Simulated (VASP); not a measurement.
# LuH2 (P1) in VASP: relaxation of cell and atoms with PBEsol

Aim: the relaxation of cell and atoms of LuH2 with PBEsol.

Program: VASP 6.6.1. These are calculated values, not measurements. Logs are shortened: lines on timing, memory, paths and dates and some standing lists are left out, and cuts for length are marked.

### 1 The cell of the first run

The typed cell holds 3 atoms: a = 3.562 Å, b = 3.543 Å, c = 3.563 Å, α = 59.97°, β = 60.71°, γ = 60.27°.

### 2 Relaxation of cell and atoms, PBEsol

The input, INCAR:

```
PREC = Accurate
ENCUT = 600
EDIFF = 1E-6
ISMEAR = 0
SIGMA = 0.1
LREAL = F
LASPH = T
NELM = 100
ALGO = Normal
ISIF = 3
LWAVE = F
LCHARG = F
GGA = PS
IBRION = 2
NSW = 100
EDIFFG = -0.05
```

The input, KPOINTS:

```
regular mesh
0
Gamma
  8 8 8
```

The input, POSCAR:

```
LuH2
1.0
   -0.0238549614      2.5238789794      2.5135086824
    2.4950407250     -0.0017829066      2.5153004510
    2.5443274039      2.4941840457     -0.0104257926
Lu H
1 2
Direct
   -0.0253166252      0.0260991445      0.0142074489
    0.2357614893      0.2642877594      0.2454285041
    0.7412238119      0.7830398402      0.7169389307
```

Potentials or basis: VASP PAW PBE potentials, release 64 (Lu, H).

Launch:

```sh
cat potpaw_PBE.64/Lu/POTCAR potpaw_PBE.64/H/POTCAR > POTCAR
mpirun -np 1 vasp_std > vasp.out
```

OUTCAR:

```text
PREC = Accurate
   ENCUT = 600
   EDIFF = 1E-6
   ISMEAR = 0
   LREAL = F
   LASPH = T
   NELM = 100
   ISIF = 3
   GGA = PS
   IBRION = 2
   NSW = 100
   EDIFFG = -0.05

 ion  position               nearest neighbor table
   1  0.975  0.026  0.014-   3 2.05   2 2.12   2 2.17   3 2.19   2 2.21   3 2.24   2 2.25   3 2.25

   2  0.236  0.264  0.245-   1 2.12   1 2.17   1 2.21   1 2.25
   3  0.741  0.783  0.717-   1 2.05   1 2.19   1 2.24   1 2.25

  LATTYP: Found a triclinic cell.
 ALAT       =     3.5620584019
 B/A-ratio  =     1.4092765065
 C/A-ratio  =     0.9946146958
 COS(alpha) =     0.0013366577
 COS(beta)  =     0.4958989964
 COS(gamma) =     0.7067825867

  Lattice vectors:

 A1 = (   0.0238549614,  -2.5238789794,  -2.5135086824)
 A2 = (  -0.0254317175,  -5.0198459317,   0.0122175612)
 A3 = (  -2.4950407250,   0.0017829066,  -2.5153004510)

Analysis of symmetry for initial positions (statically):
=====================================================================
 Subroutine PRICEL returns:
 Original cell was already a primitive cell.

 Routine SETGRP: Setting up the symmetry group for a
 triclinic supercell.

 Subroutine GETGRP returns: Found  1 space group operations
 (whereof  1 operations were pure point group operations)
 out of a pool of  2 trial point group operations.

The static configuration has the point symmetry C_1 .

Analysis of symmetry for dynamics (positions and initial velocities):
=====================================================================
 Subroutine PRICEL returns:
 Original cell was already a primitive cell.

 Routine SETGRP: Setting up the symmetry group for a
 triclinic supercell.

 Subroutine GETGRP returns: Found  1 space group operations
 (whereof  1 operations were pure point group operations)
 out of a pool of  2 trial point group operations.

The dynamic configuration has the point symmetry C_1 .

 Subroutine INISYM returns: Found  1 space group operations
 (whereof  1 operations are pure point group operations),
 and found     1 'primitive' translations

----------------------------------------------------------------------------------------

                                     Primitive cell

  volume of cell :      32.0207

  direct lattice vectors                    reciprocal lattice vectors
    -0.023854961  2.523878979  2.513508682    -0.195923416  0.200675249  0.194487576
     2.495040725 -0.001782907  2.515300451     0.196606195 -0.199712736  0.202402647
[... 104 lines left out ...]
   IALGO  =     38    algorithm
   IMIX   =      4    mixing-type and parameters
     AMIX     =   0.40;   BMIX     =  1.00
     AMIX_MAG =   1.60;   BMIX_MAG =  1.00
  volume/ion in A,a.u.               =      10.67        72.03
  Fermi-wavevector in a.u.,A,eV,Ry     =   1.546628  2.922703 32.545923  2.392058
  Thomas-Fermi vector in A             =   2.651837
   LORBIT       =      0    0 simple, 1 ext, 2 COOP (PROOUT), +10 PAW based schemes
   GGA     = PS    functional components
   LHFCALC =     F    Hartree Fock is set to
   AEXX    =    0.0000 exact exchange contribution
   IVDW    =     0    specifies the selected vdW correction
   LEPSILON=     F    determine dielectric tensor
   LRPA    =     F    only Hartree local field effects (RPA)
 conjugate gradient relaxation of ions
 non-spin polarized calculation
 Gauss-broadening in eV      SIGMA  =   0.10
  energy-cutoff  :      600.00
  volume of cell :       32.02
 maximum number of plane-waves:      1083
   NGX = 15   NGY = 15   NGZ = 15

--------------------------------------- Ionic step        1  -------------------------------------------

 number of electron      26.9999999 magnetization

 Free energy of the ion-electron system (eV)
  ---------------------------------------------------
  ext. energy  EPLUGINS =         0.00000000
  ---------------------------------------------------
  free energy    TOTEN  =       -13.62799213 eV

  energy without entropy =      -13.62152055  energy(sigma->0) =      -13.62475634

------------------------ aborting loop because EDIFF is reached ----------------------------------------

  FORCE on cell =-STRESS in cart. coord.  units (eV):
  Direction    XX          YY          ZZ          XY          YZ          ZX
  --------------------------------------------------------------------------------------
  -------------------------------------------------------------------------------------
  Total       -0.7642236     -0.6848319     -0.6892729      0.3156156     -0.1679005      0.0424448
  in kB      -38.2384515    -34.2660347    -34.4882401     15.7920444     -8.4010152      2.1237530
  external PRESSURE =     -35.6642421 kB  Pullay stress =       0.0000000 kB
[... 61 lines left out ...]
--------------------------------------- Ionic step        3  -------------------------------------------

 number of electron      26.9999998 magnetization

 E-fermi :   2.7247     XC(G=0): -11.4356

 val. band max:        2.7223816169   @ k =   0.2500   0.3750   0.0000
 cond. band min:       2.7313122888   @ k =   0.3750   0.5000   0.2500
 fundamental gap:      0.0089306719
 Fermi energy:         2.7247099521

 k-point     1 :       0.0000    0.0000    0.0000
  band No.  band energies     occupation
      1     -53.2800      2.00000
      2     -23.7866      2.00000
      3     -23.7726      2.00000
      4     -23.7671      2.00000
      5      -6.7682      2.00000
      6      -2.4196      2.00000
[... 501 lines left out ...]
  FREE ENERGIE OF THE ION-ELECTRON SYSTEM (eV)
  ---------------------------------------------------
  free  energy   TOTEN  =       -13.6896157463 eV

  energy  without entropy=      -13.6829022859  energy(sigma->0) =      -13.68625902

[... ionic steps 4 to 8 ...]

--------------------------------------- Ionic step        9  -------------------------------------------

 number of electron      27.0000000 magnetization

------------------------ aborting loop because EDIFF is reached ----------------------------------------
[... 69 lines left out ...]
--------------------------------------- Ionic step       11  -------------------------------------------

 number of electron      27.0000000 magnetization

 Free energy of the ion-electron system (eV)
  ---------------------------------------------------
  ext. energy  EPLUGINS =         0.00000000
  ---------------------------------------------------
  free energy    TOTEN  =       -13.69563582 eV

  energy without entropy =      -13.68839465  energy(sigma->0) =      -13.69201524

 E-fermi :   2.6918     XC(G=0): -11.3840

 val. band max:        2.6913760012   @ k =   0.1250   0.3750   0.3750
 cond. band min:       2.6936425394   @ k =  -0.1250   0.2500   0.2500
 fundamental gap:      0.0022665382
 Fermi energy:         2.6917796990

 k-point     1 :       0.0000    0.0000    0.0000
  band No.  band energies     occupation
      1     -53.3497      2.00000
      2     -23.8504      2.00000
      3     -23.8493      2.00000
      4     -23.8482      2.00000
      5      -6.7663      2.00000
      6      -2.4738      2.00000
[... 501 lines left out ...]
  FREE ENERGIE OF THE ION-ELECTRON SYSTEM (eV)
  ---------------------------------------------------
  free  energy   TOTEN  =       -13.6956358180 eV

  energy  without entropy=      -13.6883946521  energy(sigma->0) =      -13.69201524

 reached required accuracy - stopping structural energy minimisation
```

OSZICAR:

```text
N       E                     dE             d eps       ncg     rms          rms(c)
DAV:   1     0.905391532518E+02    0.90539E+02   -0.12151E+04 10912   0.563E+03
DAV:   2    -0.774320953494E+01   -0.98282E+02   -0.96897E+02  9155   0.383E+02
DAV:   3    -0.140440528073E+02   -0.63008E+01   -0.62586E+01 11214   0.830E+01
[... 96 lines left out ...]
DAV:   3    -0.136954850007E+02    0.29248E-02   -0.48479E-03 13327   0.362E+00    0.489E-02
DAV:   4    -0.136956287038E+02   -0.14370E-03   -0.17530E-03 11211   0.587E-01    0.299E-02
DAV:   5    -0.136956351680E+02   -0.64642E-05   -0.93967E-05 15844   0.289E-01    0.102E-02
DAV:   6    -0.136956355402E+02   -0.37217E-06   -0.17845E-05 13795   0.130E-01    0.419E-03
DAV:   7    -0.136956358180E+02   -0.27782E-06   -0.12050E-06  7199   0.168E-02
  11 F= -.13695636E+02 E0= -.13692015E+02  d E =-.152084E-02
```

CONTCAR:

```text
LuH2
   1.00000000000000
    -0.0043207350694596    2.4902440113039646    2.4752782006810534
     2.4692012265170167   -0.0032473275033329    2.4976458097292054
     2.5013659083958628    2.4657019838239429    0.0046028901375740
  Lu              H
     1     2
Direct
     0.9840783014143517    0.0238647153587319    0.9926795714222953
     0.2336805348975015    0.2742401948059122    0.2426770857798884
     0.7339098396881510    0.7753218339353528    0.7412182264978194

  0.00000000E+00  0.00000000E+00  0.00000000E+00
  0.00000000E+00  0.00000000E+00  0.00000000E+00
  0.00000000E+00  0.00000000E+00  0.00000000E+00
```

It took 8.6 min on 1 thread of Intel Xeon 6975P-C (Granite Rapids), shared host; peak memory 0.34 GiB.

What came out:

```yaml
Free_energy: -13.6956 eV
Relaxed_volume: 10.22 Å³/atom
Relaxed_cell: a = 3.511 Å, b = 3.512 Å, c = 3.512 Å, α = 59.94°, β = 60.14°, γ = 60.01°
Space_group_after_relaxing_to_0.1_Å: Fm-3m (No. 225)
Energy_gained_by_relaxing: 22.5 meV/atom
Ionic_steps: 11
Pressure_after_relaxing: -0.1 GPa
Largest_force_after_relaxing: 0.022 eV/Å
Band_gap_on_the_k_mesh: zero (an odd number of electrons rules out a gap without spin polarisation)
```

Forces on the atoms (eV/Å):
```
Lu   0.003 -0.018  0.012
H   -0.007  0.009  0.002
H    0.003  0.009 -0.014
```

Step by step:
| step | energy change (eV) | largest force (eV/Å) | pressure (GPa) | volume (Å³) |
| --- | --- | --- | --- | --- |
| 1 | 0.0000 | 0.7709 | -3.57 | 32.02 |
| 2 | -0.0535 | 0.3648 | -0.85 | 30.93 |
| 3 | -0.0616 | 0.1453 | 0.97 | 30.33 |
| 4 | -0.0656 | 0.0662 | 0.33 | 30.55 |
| 5 | -0.0658 | 0.1052 | -0.33 | 30.76 |
| 6 | -0.0661 | 0.0855 | -0.31 | 30.68 |
| 7 | -0.0661 | 0.0800 | -0.17 | 30.66 |
| 8 | -0.0661 | 0.0817 | -0.06 | 30.66 |
| 9 | -0.0661 | 0.0836 | -0.09 | 30.67 |
| 10 | -0.0668 | 0.0619 | -0.21 | 30.67 |
| 11 | -0.0676 | 0.0216 | -0.09 | 30.65 |

Final structure:
```cif
data_structure
_symmetry_space_group_name_H-M 'P 1'
_symmetry_Int_Tables_number 1
_cell_length_a 3.5112
_cell_length_b 3.5122
_cell_length_c 3.5123
_cell_angle_alpha 59.936
_cell_angle_beta 60.136
_cell_angle_gamma 60.012
_cell_volume 30.65
loop_
_atom_site_label
_atom_site_type_symbol
_atom_site_fract_x
_atom_site_fract_y
_atom_site_fract_z
_atom_site_occupancy
Lu1 Lu 0.98408 0.02386 0.99268 1
H1 H 0.23368 0.27424 0.24268 1
H2 H 0.73391 0.77532 0.74122 1
```

Levels at points of the mesh, in eV from the Fermi level:
```csv
k point,band 9,band 10,band 11,band 12,band 13,band 14,band 15,band 16,band 17
"(0.00, 0.00, 0.00)",-4.82,-4.75,-4.75,-4.75,-0.36,1.36,1.39,1.40,4.32
"(0.50, 0.00, 0.00)",-4.80,-4.76,-4.76,-4.74,-3.81,1.45,1.47,5.02,5.92
"(0.00, 0.50, 0.00)",-4.80,-4.76,-4.76,-4.74,-3.79,1.43,1.47,5.00,5.95
"(0.50, 0.50, 0.00)",-4.81,-4.78,-4.77,-4.77,-3.85,-2.44,6.16,6.23,6.27
"(0.00, 0.00, 0.50)",-4.80,-4.76,-4.76,-4.74,-3.81,1.45,1.46,5.03,5.92
"(0.50, 0.00, 0.50)",-4.81,-4.78,-4.77,-4.77,-3.84,-2.44,6.16,6.24,6.26
"(0.00, 0.50, 0.50)",-4.81,-4.78,-4.77,-4.77,-3.86,-2.45,6.16,6.24,6.26
"(0.50, 0.50, 0.50)",-4.80,-4.76,-4.76,-4.74,-3.80,1.43,1.48,5.01,5.94
```

Caveat: the PAW data sets were made with another functional, which shifts forces and pressure a little; spin-orbit coupling is left out, which moves the levels of the heavy elements; the relaxation stopped at a loose force limit of 0.05 eV/Å, so its end isn't a converged minimum.
